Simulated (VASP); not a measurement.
# CrTeS in VASP: a series of runs

CrTeS is run at these levels: PBE, r2SCAN; tasks: single point.

Everything below comes from runs of VASP 6.6.1. Logs are shortened: lines on timing, memory, paths and dates and some standing lists are left out, and cuts for length are marked.

### 1 The cell of the first run

The cell holds a slab with vacuum, 3 atoms: a = 3.322 Å, b = 3.322 Å, c = 30.082 Å, α = 90.00°, β = 90.00°, γ = 120.00°.

### 2 Single point, PBE

The input, INCAR:

```
PREC     = Accurate       # precision mode
ENCUT    = 520            # plane-wave cutoff, eV
EDIFF    = 1E-6           # SCF threshold, eV
ISMEAR   = -1             # smearing method
SIGMA    = 0.02           # smearing width, eV
LREAL    = F              # projectors in reciprocal space
LASPH    = T              # aspherical terms in the spheres
NELM     = 60             # most SCF steps
ALGO     = Normal         # electronic algorithm
ISIF     = 2              # what is computed and relaxed
LWAVE    = F              # write WAVECAR
LCHARG   = T              # write CHGCAR
LDIPOL   = T            
IDIPOL   = 3            
DIPOL    = 0.5 0.5 0.299
GGA      = PE             # functional
LELF     = T              # ELF
LVHAR    = T            
LVACPOTAV= T            
NBANDS   = 19             # bands
```

The input, KPOINTS:

```
regular mesh
0
Gamma
  12 12 1
```

The input, POSCAR:

```
CrTeS
1.0
    3.3224305788      0.0000000000      0.0000000000
   -1.6612152894      2.8773092835      0.0000000000
    0.0000000000      0.0000000000     30.0820667296
Cr S Te
1 1 1
Direct
    0.0000000000      0.0000000000      0.3062763313
    0.3333333333      0.6666666667      0.3468051953
    0.6666666667      0.3333333333      0.2444631881
```

Potentials or basis: VASP PAW PBE potentials, release 64 (Cr_pv, S, Te).

Run with:

```console
$ cat potpaw_PBE.64/Cr_pv/POTCAR potpaw_PBE.64/S/POTCAR potpaw_PBE.64/Te/POTCAR > POTCAR
$ mpirun -np 1 vasp_std > vasp.out
```

OUTCAR:

```text
PREC = Accurate
   ENCUT = 520
   EDIFF = 1E-6
   ISMEAR = -1
   LREAL = F
   LASPH = T
   NELM = 60
   ISIF = 2
   GGA = PE

 ion  position               nearest neighbor table
   1  0.000  0.000  0.306-   2 2.27   2 2.27   2 2.27   3 2.67   3 2.67   3 2.67
   2  0.333  0.667  0.347-   1 2.27   1 2.27   1 2.27
   3  0.667  0.333  0.244-   1 2.67   1 2.67   1 2.67

  LATTYP: Found a hexagonal cell.
 ALAT       =     3.3224305788
 C/A-ratio  =     9.0542348489

  Lattice vectors:

 A1 = (   3.3224305788,   0.0000000000,   0.0000000000)
 A2 = (  -1.6612152894,   2.8773092835,   0.0000000000)
 A3 = (   0.0000000000,   0.0000000000,  30.0820667296)

Analysis of symmetry for initial positions (statically):
=====================================================================
 Subroutine PRICEL returns:
 Original cell was already a primitive cell.

 Routine SETGRP: Setting up the symmetry group for a
 hexagonal supercell.

 Subroutine GETGRP returns: Found  6 space group operations
 (whereof  6 operations were pure point group operations)
 out of a pool of 24 trial point group operations.

The static configuration has the point symmetry C_3v.

Analysis of symmetry for dynamics (positions and initial velocities):
=====================================================================
 Subroutine PRICEL returns:
 Original cell was already a primitive cell.

 Routine SETGRP: Setting up the symmetry group for a
 hexagonal supercell.

 Subroutine GETGRP returns: Found  6 space group operations
 (whereof  6 operations were pure point group operations)
 out of a pool of 24 trial point group operations.

The dynamic configuration has the point symmetry C_3v.

 Subroutine INISYM returns: Found  6 space group operations
 (whereof  6 operations are pure point group operations),
 and found     1 'primitive' translations

----------------------------------------------------------------------------------------

                                     Primitive cell

  volume of cell :     287.5743

  direct lattice vectors                    reciprocal lattice vectors
     3.322430579  0.000000000  0.000000000     0.300984468  0.173773464  0.000000000
    -1.661215289  2.877309283  0.000000000     0.000000000  0.347546927  0.000000000
     0.000000000  0.000000000 30.082066730     0.000000000  0.000000000  0.033242397

  length of vectors
     3.322430579  3.322430579 30.082066730     0.347546927  0.347546927  0.033242397

  position of ions in fractional coordinates (direct lattice)
     0.000000000  0.000000000  0.306276331
     0.333333333  0.666666667  0.346805195
     0.666666667  0.333333333  0.244463188

  ion indices of the primitive-cell ions
   primitive index   ion index
                 1           1
                 2           2
                 3           3

----------------------------------------------------------------------------------------

 KPOINTS: regular mesh

Automatic generation of k-mesh.
 Grid dimensions read from file:
 generate k-points for:   12   12    1

 Generating k-lattice:

  Cartesian coordinates                     Fractional coordinates (reciprocal lattice)
     0.025082039  0.014481122  0.000000000     0.083333333  0.000000000  0.000000000
     0.000000000  0.028962244  0.000000000     0.000000000  0.083333333  0.000000000
     0.000000000  0.000000000  0.033242397     0.000000000  0.000000000  1.000000000

  Length of vectors
     0.028962244  0.028962244  0.033242397

  Shift w.r.t. Gamma in fractional coordinates (k-lattice)
     0.000000000  0.000000000  0.000000000

 Subroutine IBZKPT returns following result:
 ===========================================

 Found     19 irreducible k-points:

 Following reciprocal coordinates:
            Coordinates               Weight
  0.000000  0.000000  0.000000      1.000000
  0.083333  0.000000  0.000000      6.000000
  0.166667  0.000000  0.000000      6.000000
  0.250000 -0.000000  0.000000      6.000000
  0.333333  0.000000  0.000000      6.000000
  0.416667 -0.000000  0.000000      6.000000
[... 11 lines left out ...]
  0.333333  0.250000  0.000000     12.000000
  0.333333  0.333333  0.000000      2.000000
   k-points           NKPTS =     19   k-points in BZ     NKDIM =     19   number of bands    NBANDS=     19
   number of dos      NEDOS =    301   number of ions     NIONS =      3
   total plane-waves  NPLWV = 175616
   dimension x,y,z NGX =    28 NGY =   28 NGZ =  224
   dimension x,y,z NGXF=    56 NGYF=   56 NGZF=  448
   ions per type =               1   1   1
   NGX,Y,Z   is equivalent  to a cutoff of  14.01, 14.01, 12.38 a.u.
   NGXF,Y,Z  is equivalent  to a cutoff of  28.02, 28.02, 24.76 a.u.
 SYSTEM =  unknown system
   PREC   = accura    normal or accurate (medium, high low for compatibility)
   ISTART =      0    job   : 0-new  1-cont  2-samecut
   ICHARG =      2    charge: 1-file 2-atom 10-const
   ISPIN  =      1    spin polarized calculation?
   LNONCOLLINEAR =      F non collinear calculations
   LSORBIT =      F    spin-orbit coupling
   LASPH  =      T    aspherical Exc in radial PAW
   ENCUT  =  520.0 eV  38.22 Ry    6.18 a.u.   6.18  6.18 55.93*2*pi/ulx,y,z
   NELM   =     60;   NELMIN=  2; NELMDL= -5     # of ELM steps
   EDIFF  = 0.1E-05   stopping-criterion for ELM
   LREAL  =      F    real-space projection
   EDIFFG = 0.1E-04   stopping-criterion for IOM
   NSW    =      0    number of steps for IOM
   IBRION =     -1    ionic relax: 0-MD 1-quasi-New 2-CG
   NFREE  =      0    steps in history (QN), initial steepest desc. (CG)
   ISIF   =      2    stress and relaxation
   ISYM   =      2    0-nonsym 1-usesym 2-fastsym
   POTIM  = 0.5000    time-step for ionic-motion
   TEBEG  =    0.0;   TEEND  =   0.0 temperature during run
   PSTRESS=    0.0 pullay stress
   NELECT =      24.0000    total number of electrons
   NUPDOWN=      -1.0000    fix difference up-down
   EMIN   =  10.00;   EMAX   =-10.00  energy-range for DOS
   EFERMI =   0.00;   METHOD = LEGACY
   ISMEAR =    -1;   SIGMA  =   0.02  broadening in eV -4-tet -1-fermi 0-gaus
   EFERMI_NEDOS =   21; number of points for ismear=-14 and -15
   IALGO  =     38    algorithm
   IMIX   =      4    mixing-type and parameters
     AMIX     =   0.40;   BMIX     =  1.00
     AMIX_MAG =   1.60;   BMIX_MAG =  1.00
  volume/ion in A,a.u.               =      95.86       646.88
  Fermi-wavevector in a.u.,A,eV,Ry     =   0.715421  1.351950  6.963838  0.511828
  Thomas-Fermi vector in A             =   1.803578
   LORBIT       =      0    0 simple, 1 ext, 2 COOP (PROOUT), +10 PAW based schemes
   GGA     = PE    functional components
   LHFCALC =     F    Hartree Fock is set to
   AEXX    =    0.0000 exact exchange contribution
   IVDW    =     0    specifies the selected vdW correction
   LEPSILON=     F    determine dielectric tensor
   LRPA    =     F    only Hartree local field effects (RPA)
 non-spin polarized calculation
  energy-cutoff  :      520.00
  volume of cell :      287.57
 maximum number of plane-waves:      7784
 NGX is ok and might be reduce to    28
   NGX = 13   NGY = 13   NGZ =111

 number of electron      23.9999999 magnetization

 dipolmoment           0.000000      0.000000      0.059367 electrons x Angstroem

 Free energy of the ion-electron system (eV)
  ---------------------------------------------------
  ext. energy  EPLUGINS =         0.00000000
  ---------------------------------------------------
  free energy    TOTEN  =       -17.48092560 eV

  energy without entropy =      -17.47730177  energy(sigma->0) =      -17.47911369

 E-fermi :  -2.1180     XC(G=0):  -2.5990

 val. band max:       -2.1534670752   @ k =   0.3333   0.3333   0.0000
 cond. band min:      -2.1037686351   @ k =   0.0833   0.0000   0.0000
 fundamental gap:      0.0496984401
 Fermi energy:        -2.1180255129

 k-point     1 :       0.0000    0.0000    0.0000
  band No.  band energies     occupation
      1     -45.5669      2.00000
      2     -45.5669      2.00000
      3     -45.5079      2.00000
      4     -16.4558      2.00000
      5     -15.2960      2.00000
      6      -7.7823      2.00000
[... 11 lines left out ...]
     18       2.1715      0.00000
     19       2.7148      0.00000

 k-point     2 :       0.0833    0.0000    0.0000
  band No.  band energies     occupation
      1     -45.5704      2.00000
      2     -45.5677      2.00000
      3     -45.5073      2.00000
      4     -16.3598      2.00000
      5     -15.2185      2.00000
      6      -7.6809      2.00000
[... 11 lines left out ...]
     18       2.2993      0.00000
     19       2.8472      0.00000

 k-point     3 :       0.1667    0.0000    0.0000
  band No.  band energies     occupation
      1     -45.5802      2.00000
      2     -45.5701      2.00000
      3     -45.5055      2.00000
      4     -16.0871      2.00000
      5     -14.9865      2.00000
      6      -7.3917      2.00000
[... 11 lines left out ...]
     18       2.6784      0.00000
     19       3.2063      0.00000

 k-point     4 :       0.2500   -0.0000    0.0000
  band No.  band energies     occupation
      1     -45.5935      2.00000
      2     -45.5733      2.00000
      3     -45.5032      2.00000
      4     -15.6918      2.00000
      5     -14.5993      2.00000
      6      -7.0295      2.00000
[... 297 lines left out ...]
     18       4.1615      0.00000
     19       4.8701      0.00000

 k-point    18 :       0.3333    0.2500    0.0000
  band No.  band energies     occupation
      1     -45.6106      2.00000
      2     -45.5950      2.00000
      3     -45.4977      2.00000
      4     -14.7351      2.00000
      5     -12.8988      2.00000
      6      -7.8345      2.00000
[... 11 lines left out ...]
     18       4.2569      0.00000
     19       4.8779      0.00000

 k-point    19 :       0.3333    0.3333    0.0000
  band No.  band energies     occupation
      1     -45.6058      2.00000
      2     -45.6020      2.00000
      3     -45.4974      2.00000
      4     -14.6858      2.00000
      5     -12.7434      2.00000
      6      -7.3732      2.00000
[... 11 lines left out ...]
     18       4.1320      0.00000
     19       4.8391      0.00000

------------------------ aborting loop because EDIFF is reached ----------------------------------------

  FORCE on cell =-STRESS in cart. coord.  units (eV):
  Direction    XX          YY          ZZ          XY          YZ          ZX
  --------------------------------------------------------------------------------------
  -------------------------------------------------------------------------------------
  Total        0.2617585      0.2617585      0.7022088      0.0000000      0.0000000     -0.0000000
  in kB        1.4583482      1.4583482      3.9122512      0.0000000      0.0000000     -0.0000000
  external PRESSURE =       2.2763159 kB  Pullay stress =       0.0000000 kB

 VOLUME and BASIS-vectors are now :
 -----------------------------------------------------------------------------
  energy-cutoff  :      520.00
  volume of cell :      287.57
      direct lattice vectors                 reciprocal lattice vectors
     3.322430579  0.000000000  0.000000000     0.300984468  0.173773464  0.000000000
    -1.661215289  2.877309283  0.000000000     0.000000000  0.347546927  0.000000000
     0.000000000  0.000000000 30.082066730     0.000000000  0.000000000  0.033242397

 POSITION                                       TOTAL-FORCE (eV/Angst)
 -----------------------------------------------------------------------------------
      0.00000      0.00000      9.21343         0.000000     -0.000000      0.008081
     -0.00000      1.91821     10.43262        -0.000000     -0.000000      0.198006
      1.66122      0.95910      7.35396        -0.000000      0.000000     -0.206086
 -----------------------------------------------------------------------------------
    total drift:                                0.000000     -0.000000      0.000426

  FREE ENERGIE OF THE ION-ELECTRON SYSTEM (eV)
  ---------------------------------------------------
  free  energy   TOTEN  =       -17.4809256021 eV

  energy  without entropy=      -17.4773017689  energy(sigma->0) =      -17.47911369

 vacuum level on the upper side and lower side of the slab         3.137         2.013
```

It took 3 min on 1 thread of Intel Xeon Platinum 8488C (Sapphire Rapids), shared host; peak memory 0.5 GiB.

What came out:

```yaml
Free_energy: -17.4809 eV
Largest_force: 0.206 eV/Å
Band_gap_on_the_k_mesh: zero (bands 12 and 13 overlap by 0.21 eV)
```

Forces in eV/Å, atoms in the order of the input:
```
Cr   0.000  0.000  0.008
S    0.000  0.000  0.198
Te   0.000  0.000 -0.206
```

Levels at points of the mesh, in eV from the Fermi level:
```csv
k point,band 9,band 10,band 11,band 12,band 13,band 14,band 15,band 16
"(0.00, 0.00, 0.00)",-2.90,-0.76,-0.76,0.17,1.38,1.38,3.41,3.46
"(0.50, 0.00, 0.00)",-3.25,-2.79,-0.98,-0.82,0.10,0.34,2.04,2.51
```

Caveat: spin-orbit coupling is left out, which moves the levels of the heavy elements; the run has no spin polarisation. With open d or f shells a metallic result of PBE can be an artefact of self-interaction; +U or a hybrid may open a gap.

[end of part 1 of 2]
